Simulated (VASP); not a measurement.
Set up this calculation in VASP 6.6.1, as the native input.

```
Task                   : single point
Functional             : PBE
Potentials or basis    : VASP PAW PBE potentials, release 64 (Ni, Cl)
Cutoff                 : 600 eV
k mesh                 : 4 × 4 × 4
Occupations            : fermi-dirac, width 0.1 eV
Spin                   : no spin polarisation
Dipole correction      : no
Further INCAR settings : ALGO = Normal; EDIFF = 1e-06; NBANDS = 36; ISYM = 0
```

The structure of Ni2Cl lies in POSCAR:

```
Ni2Cl
1.0
    0.0000000000      3.5954340000      3.5954340000
    3.5954340000      0.0000000000      3.5954340000
    3.5954340000      3.5954340000      0.0000000000
Ni Cl
4 2
Direct
    0.6250000000      0.6250000000      0.6250000000
    0.1250000000      0.6250000000      0.6250000000
    0.6250000000      0.6250000000      0.1250000000
    0.6250000000      0.1250000000      0.6250000000
    0.0000000000      0.0000000000      0.0000000000
    0.2500000000      0.2500000000      0.2500000000
```

One way to write it, as run:

INCAR

```
SYSTEM = Ni2Cl
  PREC = Accurate
  ENCUT = 600
  EDIFF = 1E-6
  ISMEAR = -1
  SIGMA = 0.1
  LREAL = .False.
  LASPH = .True.
  NELM = 120
  ALGO = Normal
  ISIF = 2
  LWAVE = .False.
  LCHARG = .True.
  GGA = PE
  LELF = .True.
  LVHAR = .True.
  NBANDS = 36
  ISYM = 0
  GGA_COMPAT = .False.
```

KPOINTS

```
regular mesh
0
Gamma
  4 4 4
  0 0 0
```

Potentials or basis: VASP PAW PBE potentials, release 64 (Ni, Cl).

Launch:

```console
$ cat potpaw_PBE.64/Ni/POTCAR potpaw_PBE.64/Cl/POTCAR > POTCAR
$ mpirun -np 1 vasp_std > vasp.out
```

It gave:

```json
{
 "Pressure": "-5.6 GPa",
 "Band gap on the k mesh": "zero (bands 27 and 28 overlap by 0.56 eV)"
}
```

Caveat: the k points lie up to 0.38 Å⁻¹ apart, too coarse for converged energies and pressures of a metal; the run has no spin polarisation.

Wall time 6.8 min on 1 thread of Intel Xeon 8259CL, with other jobs on the host, peak memory 0.32 GiB.
